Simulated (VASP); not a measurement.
# RbH2 (P4_2/mnm) in VASP: relaxation of cell and atoms with PBE

Aim: the relaxation of cell and atoms of RbH2 with PBE.

Program: VASP 6.6.1. These are calculated values, not measurements. Logs are shortened: lines on timing, memory, paths and dates and some standing lists are left out, and cuts for length are marked.

## (1) The cell of the first run

The structure is tetragonal, space group P4_2/mnm (No. 136). Conventional cell: a = 4.584 Å, b = 4.584 Å, c = 4.770 Å, α = 90.00°, β = 90.00°, γ = 90.00°. Within 3.3 Å of Rb (site symmetry mmm) lie 10 H at 2.43 to 3.27 Å. Within 1.2 Å of H (site symmetry m2m) lie 1 H at 0.91 Å.

The cell was generated, and may not be a known phase.

## (2) Relaxation of cell and atoms, PBE

INCAR

```
PREC = Accurate
ENCUT = 1230
EDIFF = 1E-7
ISMEAR = 0
SIGMA = 0.1
LREAL = F
LASPH = T
NELM = 120
ALGO = Normal
ISIF = 3
LWAVE = F
LCHARG = F
GGA = PE
IBRION = 2
NSW = 90
EDIFFG = -0.04
GGA_COMPAT = F
NELMIN = 4
```

KPOINTS

```
Automatic mesh
0
Gamma
  4 4 4
```

POSCAR

```
RbH2
1.0
    4.5839866600      0.0000000000      0.0000000000
    0.0000000000      4.5839866600      0.0000000000
    0.0000000000      0.0000000000      4.7703265400
Rb H
2 4
Direct
    0.0000000000      0.0000000000      0.0000000000
    0.5000000000      0.5000000000      0.5000000000
    0.4298980200      0.5701019800      0.0000000000
    0.5701019800      0.4298980200      0.0000000000
    0.9298980200      0.9298980200      0.5000000000
    0.0701019800      0.0701019800      0.5000000000
```

Potentials or basis: VASP PAW PBE potentials, release 64 (Rb_sv, H_h).

Started as:

```
$ cat potpaw_PBE.64/Rb_sv/POTCAR potpaw_PBE.64/H_h/POTCAR > POTCAR
$ mpirun -np 1 vasp_std > vasp.out
```

OUTCAR:

```text
PREC = Accurate
   ENCUT = 1230
   EDIFF = 1E-7
   ISMEAR = 0
   LREAL = F
   LASPH = T
   NELM = 120
   ISIF = 3
   GGA = PE
   IBRION = 2
   NSW = 90
   EDIFFG = -0.04
   NELMIN = 4

 ion  position               nearest neighbor table
   1  0.000  0.000  0.000-   5 2.43   6 2.43   5 2.43   6 2.43   3 2.79   4 2.79   4 3.27   3 3.27
                             4 3.27   3 3.27   2 4.02   2 4.02   2 4.02   2 4.02   2 4.02   2 4.02
   2  0.500  0.500  0.500-   3 2.43   4 2.43   3 2.43   4 2.43   5 2.79   6 2.79   6 3.27   6 3.27
                             5 3.27   5 3.27   1 4.02   1 4.02   1 4.02   1 4.02   1 4.02   1 4.02
   3  0.430  0.570  0.000-   2 2.43   2 2.43   1 2.79   1 3.27   1 3.27
   4  0.570  0.430  0.000-   2 2.43   2 2.43   1 2.79   1 3.27   1 3.27
   5  0.930  0.930  0.500-   1 2.43   1 2.43   2 2.79   2 3.27   2 3.27
   6  0.070  0.070  0.500-   1 2.43   1 2.43   2 2.79   2 3.27   2 3.27

  LATTYP: Found a simple tetragonal cell.
 ALAT       =     4.5839866600
 C/A-ratio  =     1.0406501794

  Lattice vectors:

 A1 = (   4.5839866600,   0.0000000000,   0.0000000000)
 A2 = (   0.0000000000,   4.5839866600,   0.0000000000)
 A3 = (   0.0000000000,   0.0000000000,   4.7703265400)

Analysis of symmetry for initial positions (statically):
=====================================================================
 Subroutine PRICEL returns:
 Original cell was already a primitive cell.

 Routine SETGRP: Setting up the symmetry group for a
 simple tetragonal supercell.

 Subroutine GETGRP returns: Found 16 space group operations
 (whereof  8 operations were pure point group operations)
 out of a pool of 16 trial point group operations.

The static configuration has the point symmetry D_2h.
 The point group associated with its full space group is D_4h.

Analysis of symmetry for dynamics (positions and initial velocities):
=====================================================================
 Subroutine PRICEL returns:
 Original cell was already a primitive cell.

 Routine SETGRP: Setting up the symmetry group for a
 simple tetragonal supercell.

 Subroutine GETGRP returns: Found 16 space group operations
 (whereof  8 operations were pure point group operations)
 out of a pool of 16 trial point group operations.

The dynamic configuration has the point symmetry D_2h.
 The point group associated with its full space group is D_4h.

 Subroutine INISYM returns: Found 16 space group operations
 (whereof  8 operations are pure point group operations),
 and found     1 'primitive' translations

----------------------------------------------------------------------------------------

                                     Primitive cell

  volume of cell :     100.2386

  direct lattice vectors                    reciprocal lattice vectors
     4.583986660  0.000000000  0.000000000     0.218150722  0.000000000  0.000000000
     0.000000000  4.583986660  0.000000000     0.000000000  0.218150722  0.000000000
     0.000000000  0.000000000  4.770326540     0.000000000  0.000000000  0.209629255

  length of vectors
     4.583986660  4.583986660  4.770326540     0.218150722  0.218150722  0.209629255

  position of ions in fractional coordinates (direct lattice)
     0.000000000  0.000000000  0.000000000
     0.500000000  0.500000000  0.500000000
     0.429898020  0.570101980  0.000000000
     0.570101980  0.429898020  0.000000000
     0.929898020  0.929898020  0.500000000
     0.070101980  0.070101980  0.500000000

  ion indices of the primitive-cell ions
   primitive index   ion index
                 1           1
                 2           2
                 3           3
                 4           4
                 5           5
                 6           6

----------------------------------------------------------------------------------------

 KPOINTS: Automatic mesh

Automatic generation of k-mesh.
 Grid dimensions read from file:
 generate k-points for:    4    4    4

 Generating k-lattice:

  Cartesian coordinates                     Fractional coordinates (reciprocal lattice)
     0.054537681  0.000000000  0.000000000     0.250000000  0.000000000  0.000000000
     0.000000000  0.054537681  0.000000000     0.000000000  0.250000000  0.000000000
     0.000000000  0.000000000  0.052407314     0.000000000  0.000000000  0.250000000

  Length of vectors
     0.054537681  0.054537681  0.052407314

  Shift w.r.t. Gamma in fractional coordinates (k-lattice)
     0.000000000  0.000000000  0.000000000

 Subroutine IBZKPT returns following result:
 ===========================================

 Found     18 irreducible k-points:

 Following reciprocal coordinates:
            Coordinates               Weight
  0.000000  0.000000  0.000000      1.000000
  0.250000  0.000000  0.000000      4.000000
  0.500000  0.000000  0.000000      2.000000
  0.250000  0.250000  0.000000      4.000000
  0.500000  0.250000  0.000000      4.000000
  0.500000  0.500000  0.000000      1.000000
[... 10 lines left out ...]
  0.500000  0.250000  0.500000      4.000000
  0.500000  0.500000  0.500000      1.000000
   k-points           NKPTS =     18   k-points in BZ     NKDIM =     18   number of bands    NBANDS=     15
   number of dos      NEDOS =    301   number of ions     NIONS =      6
   total plane-waves  NPLWV = 163296
   dimension x,y,z NGX =    54 NGY =   54 NGZ =   56
   dimension x,y,z NGXF=   108 NGYF=  108 NGZF=  112
   ions per type =               2   4
   NGX,Y,Z   is equivalent  to a cutoff of  19.58, 19.58, 19.52 a.u.
   NGXF,Y,Z  is equivalent  to a cutoff of  39.17, 39.17, 39.03 a.u.
 SYSTEM =  unknown system
   PREC   = accura    normal or accurate (medium, high low for compatibility)
   ISTART =      0    job   : 0-new  1-cont  2-samecut
   ICHARG =      2    charge: 1-file 2-atom 10-const
   ISPIN  =      1    spin polarized calculation?
   LNONCOLLINEAR =      F non collinear calculations
   LSORBIT =      F    spin-orbit coupling
   LASPH  =      T    aspherical Exc in radial PAW
   ENCUT  = 1230.0 eV  90.40 Ry    9.51 a.u.  13.11 13.11 13.64*2*pi/ulx,y,z
   NELM   =    120;   NELMIN=  4; NELMDL= -5     # of ELM steps
   EDIFF  = 0.1E-06   stopping-criterion for ELM
   LREAL  =      F    real-space projection
   EDIFFG = -.4E-01   stopping-criterion for IOM
   NSW    =     90    number of steps for IOM
   IBRION =      2    ionic relax: 0-MD 1-quasi-New 2-CG
   NFREE  =      1    steps in history (QN), initial steepest desc. (CG)
   ISIF   =      3    stress and relaxation
   ISYM   =      2    0-nonsym 1-usesym 2-fastsym
   POTIM  = 0.5000    time-step for ionic-motion
   TEBEG  =    0.0;   TEEND  =   0.0 temperature during run
   PSTRESS=    0.0 pullay stress
   NELECT =      22.0000    total number of electrons
   NUPDOWN=      -1.0000    fix difference up-down
   EMIN   =  10.00;   EMAX   =-10.00  energy-range for DOS
   EFERMI =   0.00;   METHOD = LEGACY
   ISMEAR =     0;   SIGMA  =   0.10  broadening in eV -4-tet -1-fermi 0-gaus
   EFERMI_NEDOS =   21; number of points for ismear=-14 and -15
   IALGO  =     38    algorithm
   IMIX   =      4    mixing-type and parameters
     AMIX     =   0.40;   BMIX     =  1.00
     AMIX_MAG =   1.60;   BMIX_MAG =  1.00
  volume/ion in A,a.u.               =      16.71       112.74
  Fermi-wavevector in a.u.,A,eV,Ry     =   0.987501  1.866106 13.267828  0.975158
  Thomas-Fermi vector in A             =   2.118959
   LORBIT       =      0    0 simple, 1 ext, 2 COOP (PROOUT), +10 PAW based schemes
   GGA     = PE    functional components
   LHFCALC =     F    Hartree Fock is set to
   AEXX    =    0.0000 exact exchange contribution
   IVDW    =     0    specifies the selected vdW correction
   LEPSILON=     F    determine dielectric tensor
   LRPA    =     F    only Hartree local field effects (RPA)
 conjugate gradient relaxation of ions
 non-spin polarized calculation
 Gauss-broadening in eV      SIGMA  =   0.10
  energy-cutoff  :     1230.00
  volume of cell :      100.24
 maximum number of plane-waves:      9884
 NGX is ok and might be reduce to    54

--------------------------------------- Ionic step        1  -------------------------------------------

 number of electron      22.0000000 magnetization

 Free energy of the ion-electron system (eV)
  ---------------------------------------------------
  ext. energy  EPLUGINS =         0.00000000
  ---------------------------------------------------
  free energy    TOTEN  =       -13.08575431 eV

  energy without entropy =      -13.06862623  energy(sigma->0) =      -13.07719027

------------------------ aborting loop because EDIFF is reached ----------------------------------------

  FORCE on cell =-STRESS in cart. coord.  units (eV):
  Direction    XX          YY          ZZ          XY          YZ          ZX
  --------------------------------------------------------------------------------------
  -------------------------------------------------------------------------------------
  Total        1.5466630      1.5466630      9.3257806     -0.0000000      0.0000000      0.0000000
  in kB       24.7213104     24.7213104    149.0599529     -0.0000000      0.0000000      0.0000000
  external PRESSURE =      66.1675246 kB  Pullay stress =       0.0000000 kB
[... 101 lines left out ...]
  FREE ENERGIE OF THE ION-ELECTRON SYSTEM (eV)
  ---------------------------------------------------
  free  energy   TOTEN  =       -14.1094770788 eV

  energy  without entropy=      -14.0854099918  energy(sigma->0) =      -14.09744354

 E-fermi :  -0.0045     XC(G=0):  -5.5174

 val. band max:       -0.1369895530   @ k =   0.0000   0.0000   0.5000
 cond. band min:       0.0353132776   @ k =   0.5000   0.2500   0.5000
 fundamental gap:      0.1723028306
 Fermi energy:        -0.0044999716

 k-point     1 :       0.0000    0.0000    0.0000
  band No.  band energies     occupation
      1     -29.0186      2.00000
      2     -29.0161      2.00000
      3     -13.1341      2.00000
      4     -13.0993      2.00000
      5     -13.0993      2.00000
      6     -13.0876      2.00000
      7     -13.0734      2.00000
      8     -13.0734      2.00000
      9      -8.3272      2.00000
     10      -8.2324      2.00000
     11      -0.5986      2.00000
     12       1.2628      0.00000
     13       1.4721      0.00000
     14       2.1810      0.00000
     15       2.1810      0.00000
[... 289 lines left out ...]
 k-point    18 :       0.5000    0.5000    0.5000
  band No.  band energies     occupation
      1     -29.0168      2.00000
      2     -29.0168      2.00000
      3     -13.1147      2.00000
      4     -13.1147      2.00000
      5     -13.1018      2.00000
      6     -13.1018      2.00000
      7     -13.1006      2.00000
      8     -13.1006      2.00000
      9      -8.2124      2.00000
     10      -8.2124      2.00000
     11       0.5608      0.00000
     12       0.5608      0.00000
     13       0.9921      0.00000
     14       0.9921      0.00000
     15       1.6540      0.00000

[... ionic steps 4 to 20 ...]

--------------------------------------- Ionic step       21  -------------------------------------------

 number of electron      22.0000000 magnetization

------------------------ aborting loop because EDIFF is reached ----------------------------------------

  FORCE on cell =-STRESS in cart. coord.  units (eV):
  Direction    XX          YY          ZZ          XY          YZ          ZX
  --------------------------------------------------------------------------------------
  -------------------------------------------------------------------------------------
  Total        0.2049096      0.2049096      0.0780108     -0.0000000      0.0000000      0.0000000
  in kB        1.5077938      1.5077938      0.5740299     -0.0000000      0.0000000      0.0000000
  external PRESSURE =       1.1965392 kB  Pullay stress =       0.0000000 kB
[... 65 lines left out ...]
  energy  without entropy=      -14.6888786065  energy(sigma->0) =      -14.70071996

--------------------------------------- Ionic step       23  -------------------------------------------

 number of electron      22.0000000 magnetization

 Free energy of the ion-electron system (eV)
  ---------------------------------------------------
  ext. energy  EPLUGINS =         0.00000000
  ---------------------------------------------------
  free energy    TOTEN  =       -14.71292904 eV

  energy without entropy =      -14.68930758  energy(sigma->0) =      -14.70111831

 E-fermi :   0.0131     XC(G=0):  -5.5383

 val. band max:       -0.1106310773   @ k =   0.0000   0.0000   0.5000
 cond. band min:       0.0544766899   @ k =   0.5000   0.2500   0.5000
 fundamental gap:      0.1651077672
 Fermi energy:         0.0130958650

 k-point     1 :       0.0000    0.0000    0.0000
  band No.  band energies     occupation
      1     -28.9950      2.00000
      2     -28.9923      2.00000
      3     -13.1126      2.00000
      4     -13.0767      2.00000
      5     -13.0767      2.00000
      6     -13.0647      2.00000
      7     -13.0491      2.00000
      8     -13.0491      2.00000
      9      -8.3624      2.00000
     10      -8.2666      2.00000
     11      -0.5858      2.00000
     12       1.3421      0.00000
     13       1.4684      0.00000
     14       2.1961      0.00000
     15       2.1961      0.00000
[... 337 lines left out ...]
  FREE ENERGIE OF THE ION-ELECTRON SYSTEM (eV)
  ---------------------------------------------------
  free  energy   TOTEN  =       -14.7129290369 eV

  energy  without entropy=      -14.6893075782  energy(sigma->0) =      -14.70111831

 reached required accuracy - stopping structural energy minimisation
```

Wall time 42 min (1 thread of Intel Xeon Platinum 8259CL at 2.50GHz (Skylake/Cascade Lake), shared host); peak memory 0.49 GiB.

Results:

* Free energy: -14.7129 eV
* Relaxed volume: 36.41 Å³/atom
* Relaxed cell: a = 5.616 Å, b = 5.616 Å, c = 6.926 Å, α = 90.00°, β = 90.00°, γ = 90.00°
* Space group after relaxing (to 0.1 Å): P4_2/mnm (No. 136)
* Energy gained by relaxing: 271.2 meV/atom
* Ionic steps: 23
* Pressure after relaxing: 0.1 GPa
* Largest force after relaxing: 0.034 eV/Å
* Band gap on the k mesh: zero (bands 11 and 12 overlap by 0.88 eV)

Forces on the atoms (eV/Å):
```
Rb   0.000  0.000  0.000
Rb   0.000  0.000  0.000
H    0.024 -0.024  0.000
H   -0.024  0.024  0.000
H    0.024  0.024  0.000
H   -0.024 -0.024  0.000
```

The path:
```csv
step,energy change (eV),largest force (eV/Å),pressure (GPa),volume (Å³)
1,0.0000,0.6224,6.62,100.24
2,-0.6112,0.4014,4.08,110.45
3,-1.0237,0.2782,2.96,125.33
4,-0.7552,5.5426,4.08,157.54
5,-1.1067,1.3040,3.12,135.20
6,-1.0839,1.7990,-0.62,159.88
7,-1.2615,0.6422,1.03,145.69
8,-1.3777,0.7138,0.72,159.32
9,-1.5956,0.1067,0.26,205.13
10,-1.6106,0.4605,0.22,228.52
11,-1.4273,1.8858,-0.89,269.45
12,-1.6174,0.0499,-0.03,234.51
13,-1.6175,0.0014,0.00,233.78
14,-1.6175,0.0131,0.00,233.62
15,-1.6192,0.0149,0.00,232.33
16,-1.6231,0.0960,0.01,228.45
17,-1.6250,0.2456,0.01,220.64
18,-1.6253,0.2290,0.02,220.38
19,-1.6260,0.1788,0.05,219.60
20,-1.6267,0.0766,0.11,218.04
21,-1.6267,0.0568,0.12,217.74
22,-1.6268,0.0512,0.12,217.92
23,-1.6272,0.0343,0.12,218.46
```

Final structure:
```
Rb H
1.0
     5.61601    0.00000    0.00000
     0.00000    5.61601    0.00000
     0.00000    0.00000    6.92647
Rb H
2 4
Direct
  0.00000 0.00000 0.00000
  0.50000 0.50000 0.50000
  0.45204 0.54796 0.00000
  0.54796 0.45204 0.00000
  0.95204 0.95204 0.50000
  0.04796 0.04796 0.50000
```

Caveat: the volume moved by over 15 % at a fixed basis, so the end points are rough.

The gap in the log of VASP goes by the Fermi energy; the results here count the filled bands.